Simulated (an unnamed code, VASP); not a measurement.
## One calculation of BaTiO3, two programs

The input POSCAR:

```
BaTiO3
1.0
   -3.9939696152      0.0000000000      0.0000000000
    0.0000000000     -3.9939696152      0.0000000000
   -1.3311900727      1.3311900727     11.9823115418
Ba Ti O
3 3 9
Direct
   -0.3055194450      1.3055194450      0.9166500000
   -0.0833194450      1.0833194450      0.2499833333
   -0.1944194450      1.1944194450      0.5833166667
    0.4722305550      0.5277694450      0.0833166667
    0.3611305550      0.6388694450      0.4166500000
    0.2500305550      0.7499694450      0.7499833333
    0.4166805550      0.5833194450      0.2499833333
    0.3055805550      0.6944194450      0.5833166667
    0.1944805550      0.8055194450      0.9166500000
    0.4722305550      0.0277694450      0.0833166667
    0.3611305550      0.1388694450      0.4166500000
    0.2500305550      0.2499694450      0.7499833333
    0.9722305550      0.5277694450      0.0833166667
    0.8611305550      0.6388694450      0.4166500000
    0.7500305550      0.7499694450      0.7499833333
```

The input INCAR.step1:

```
  PREC = Accurate
  ENCUT = 520
  ISMEAR = 0
  SIGMA = 0.05
  LREAL = Auto
  LASPH = T
  NELM = 100
  NBANDS = 73
  GGA = PE
  ALGO = Normal
  EDIFF = 1E-4
  LWAVE = T
  LCHARG = F
```

INCAR.step2

```
  PREC = Accurate
  ENCUT = 520
  EDIFF = 1E-6
  ISMEAR = 0
  SIGMA = 0.05
  LREAL = Auto
  LASPH = T
  NELM = 100
  ALGO = Normal
  ISIF = 2
  LWAVE = F
  LCHARG = F
  METAGGA = R2SCAN
  LMIXTAU = T
  NBANDS = 73
  ISTART = 1
```

KPOINTS

```
Automatic mesh
0
Gamma
  7 7 3
```

Input for the unnamed code:

```yaml
crystal:
  lattice:
    - [-3.9939696152, 0.0, 0.0]
    - [0.0, -3.9939696152, 0.0]
    - [-1.3311900727, 1.3311900727, 11.9823115418]
  atoms:
    - { symbol: Ba, position: [-0.305519445, 1.305519445, 0.91665] }
    - { symbol: Ba, position: [-0.083319445, 1.083319445, 0.2499833333] }
    - { symbol: Ba, position: [-0.194419445, 1.194419445, 0.5833166667] }
    - { symbol: Ti, position: [0.472230555, 0.527769445, 0.0833166667] }
    - { symbol: Ti, position: [0.361130555, 0.638869445, 0.41665] }
    - { symbol: Ti, position: [0.250030555, 0.749969445, 0.7499833333] }
    - { symbol: O, position: [0.416680555, 0.583319445, 0.2499833333] }
    - { symbol: O, position: [0.305580555, 0.694419445, 0.5833166667] }
    - { symbol: O, position: [0.194480555, 0.805519445, 0.91665] }
    - { symbol: O, position: [0.472230555, 0.027769445, 0.0833166667] }
    - { symbol: O, position: [0.361130555, 0.138869445, 0.41665] }
    - { symbol: O, position: [0.250030555, 0.249969445, 0.7499833333] }
    - { symbol: O, position: [0.972230555, 0.527769445, 0.0833166667] }
    - { symbol: O, position: [0.861130555, 0.638869445, 0.41665] }
    - { symbol: O, position: [0.750030555, 0.749969445, 0.7499833333] }
basis:
  ecutwfc: 500
kpoints:
  mp_grid: { grid: [7, 7, 3] }
hamiltonian:
  xc: r2scan
scf:
  occupations: { method: gaussian, width: 0.05 }
output:
  forces: true
  stress: true
  eigenvalues: true
```

Alike in both runs: task single point; functional r2SCAN; k mesh 7 × 7 × 3; occupations gaussian, width 0.05 eV; no spin polarisation.

```csv
,VASP,unnamed code
version,VASP 6.6.1,unnamed code
potentials or method,"VASP PAW PBE potentials, release 64 (Ba_sv, Ti_sv, O)","scalar-relativistic, plane waves, PAW"
plane-wave cutoff (eV),520,500
valence electrons in the cell,120,120
```

VASP gave:

| Item | Value |
| --- | --- |
| gap on the k mesh at the Fermi level (eV) | 0.83 |
| least direct gap on the mesh (eV) | 1.01 |
| pressure (GPa) | 7.3 |
| traceless stress, the component that is largest in VASP (GPa) | 14.60 |
| rms of the force components (eV/Å) | 2.804 |

Problem. What did the unnamed code give for the same quantities?

Solution. gap on the k mesh at the Fermi level (eV): 0.81; least direct gap on the mesh (eV): 0.96; pressure (GPa): 4.6; traceless stress, the component that is largest in VASP (GPa): 13.68; rms of the force components (eV/Å): 2.605.

VASP's potentials were made for PBE, not for r2SCAN. Atom by atom the forces differ by 0.208 eV/Å (rms over components).

Spin-orbit coupling is off throughout.

Cost of the runs:

- unnamed code: 80 s of wall time on 2 threads of an Arm Neoverse V1, started by `dft run input.yaml --threads 2 --pin off --max-ram 5120MiB --backend cpu --events-out ev --progress --plain --runs-dir out`.

Each time is that of a single run on a host shared with other jobs, which can slow it. A run may also have computed things that aren't shown. The unnamed code was a development build.
